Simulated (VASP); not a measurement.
Set up this calculation in VASP 6.6.1, as the native input.

```
Task                   : single point
Functional             : r2SCAN
Potentials or basis    : VASP PAW PBE potentials, release 64 (S, Mo_sv)
Cutoff                 : 520 eV
k mesh                 : 12 × 12 × 1
Occupations            : gaussian, width 0.02 eV
Spin                   : no spin polarisation
Dipole correction      : yes
Further INCAR settings : ALGO = Normal; EDIFF = 1e-06; NBANDS = 64
```

The system is MoS2, a slab with vacuum.

```xyz
12
Lattice="3.1505 0.0000 0.0000 -1.5753 2.7284 0.0000 0.0000 0.0000 68.5326" Properties=species:S:1:pos:R:3 pbc="T T T"
S     0.0000    1.8190   23.6227
S     0.0000    1.8190   26.7570
S     1.5753    0.9095   29.6775
S     1.5753    0.9095   32.8085
S     0.0000    1.8190   35.7241
S     0.0000    1.8190   38.8551
S     1.5753    0.9095   41.7756
S     1.5753    0.9095   44.9099
Mo    1.5753    0.9095   25.1907
Mo    0.0000    1.8190   31.2430
Mo    1.5753    0.9095   37.2896
Mo    0.0000    1.8190   43.3419
```

One way to write it, as run:

POSCAR

```
MoS2
1.0
    3.1505197744      0.0000000000      0.0000000000
   -1.5752598872      2.7284301597      0.0000000000
    0.0000000000      0.0000000000     68.5325736529
S Mo
8 4
Direct
    0.3333333333      0.6666666667      0.3446932322
    0.3333333333      0.6666666667      0.3904278144
    0.6666666667      0.3333333333      0.4330415623
    0.6666666667      0.3333333333      0.4787283601
    0.3333333333      0.6666666667      0.5212716399
    0.3333333333      0.6666666667      0.5669584377
    0.6666666667      0.3333333333      0.6095721856
    0.6666666667      0.3333333333      0.6553067678
    0.6666666667      0.3333333333      0.3675722192
    0.3333333333      0.6666666667      0.4558852580
    0.6666666667      0.3333333333      0.5441147420
    0.3333333333      0.6666666667      0.6324277808
```

INCAR.step1

```
SYSTEM = MoS2
PREC     = Accurate       ! precision mode
ENCUT    = 520            ! plane-wave cutoff, eV
ISMEAR   = 0              ! smearing method
SIGMA    = 0.02           ! smearing width, eV
LREAL    = .False.        ! projectors in reciprocal space
LASPH    = .True.         ! aspherical terms in the spheres
NELM     = 100            ! most SCF steps
LDIPOL   = .True.       
IDIPOL   = 3            
DIPOL    = 0.5 0.5 0.500
NBANDS   = 64             ! bands
GGA      = PE             ! functional
ALGO     = Normal         ! electronic algorithm
EDIFF    = 1E-4           ! SCF threshold, eV
LWAVE    = .True.         ! write WAVECAR
LCHARG   = .False.        ! write CHGCAR
KPAR     = 4
```

INCAR.step2

```
SYSTEM = MoS2
PREC     = Accurate       ! precision mode
ENCUT    = 520            ! plane-wave cutoff, eV
EDIFF    = 1E-6           ! SCF threshold, eV
ISMEAR   = 0              ! smearing method
SIGMA    = 0.02           ! smearing width, eV
LREAL    = .False.        ! projectors in reciprocal space
LASPH    = .True.         ! aspherical terms in the spheres
NELM     = 100            ! most SCF steps
ALGO     = Normal         ! electronic algorithm
ISIF     = 2              ! what is computed and relaxed
LWAVE    = .False.        ! write WAVECAR
LCHARG   = .False.        ! write CHGCAR
LDIPOL   = .True.       
IDIPOL   = 3            
DIPOL    = 0.5 0.5 0.500
METAGGA  = R2SCAN         ! meta-GGA
LMIXTAU  = .True.       
NBANDS   = 64             ! bands
ISTART   = 1            
KPAR     = 4
```

KPOINTS

```
Automatic mesh
0
Gamma
  12 12 1
  0 0 0
```

Potentials or basis: VASP PAW PBE potentials, release 64 (S, Mo_sv).

Run with:

```sh
$ cat potpaw_PBE.64/S/POTCAR potpaw_PBE.64/Mo_sv/POTCAR > POTCAR
$ cp INCAR.step1 INCAR
$ mpirun -np 4 vasp_std > vasp.out
$ cp INCAR.step2 INCAR
$ mpirun -np 4 vasp_std > vasp.out
```

It gave:

```json
{"Largest force": "0.209 eV/Å", "Band gap on the k mesh": "1.04 eV (least direct gap 1.83 eV)"}
```

Caveat: the PAW data sets were made with another functional, which shifts forces and pressure a little.

Run time: 66 min on 4 MPI ranks on AMD EPYC 9755 128-Core Processor, on a shared host, peak memory 1 GiB a rank.
